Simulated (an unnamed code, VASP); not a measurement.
**Two plane-wave programs on CaGaF3**

```
Ca Ga F
1.0
     6.40763    0.00000    0.00000
     0.00000    5.30686    0.00000
     0.00000    0.00000    5.22308
Ca Ga F
2 2 6
Cartesian
  3.2038 2.5355 0.2682
  0.0000 2.7714 2.8798
  0.0000 0.1381 0.7387
  3.2038 5.1688 3.3502
  4.5859 3.5540 3.9521
  5.0256 1.7529 1.3405
  0.0000 0.9506 4.1487
  1.3821 1.7529 1.3405
  1.8217 3.5540 3.9521
  3.2038 4.3562 1.5372
```

Change from the starting cell: the structure that the rattled cell fell into.

Alike in both runs: functional PBE; k mesh 4 × 6 × 6; occupations gaussian, width 0.02 eV; no spin polarisation.

The unnamed code relaxed the structure, and its values are those at the end. VASP's run is a single point on that final structure, the one shown.

|  | VASP | unnamed code |
| --- | --- | --- |
| version | VASP 6.6.1 | unnamed code |
| potentials or method | VASP PAW PBE potentials, release 64 (Ca_sv, Ga_d, F), cutoff 520 eV | scalar-relativistic, plane waves, PAW |
| valence electrons in the cell | 88 | 88 |

VASP gave:

| Item | Value |
| --- | --- |
| gap on the k mesh at the Fermi level (eV) | 3.58 |
| least direct gap on the mesh (eV) | 3.82 |
| pressure (GPa) | 0.2 |
| rms of the force components (eV/Å) | 0.031 |

Q: What did the unnamed code give for the same quantities?

A: gap on the k mesh at the Fermi level (eV): 3.59; least direct gap on the mesh (eV): 3.84; pressure (GPa): 0.0; rms of the force components (eV/Å): 0.003.

Time and hardware:

|  | unnamed code | VASP |
| --- | --- | --- |
| wall time | 145 s | not given |
| run on | 1 thread | 1 core |
| processor | Intel Xeon at 2.7 GHz | Intel Xeon 8259CL |
| launch command | `dft run input.yaml --threads 1 --pin off --max-ram 2560MiB --backend cpu --events-out ev --progress --plain --runs-dir out` | `mpirun -np 1 vasp_std > vasp.out` |

Each time is that of a single run on a host shared with other jobs, which can slow it. The unnamed code's time covers its whole relaxation, of 3 steps. The unnamed code was a development build.
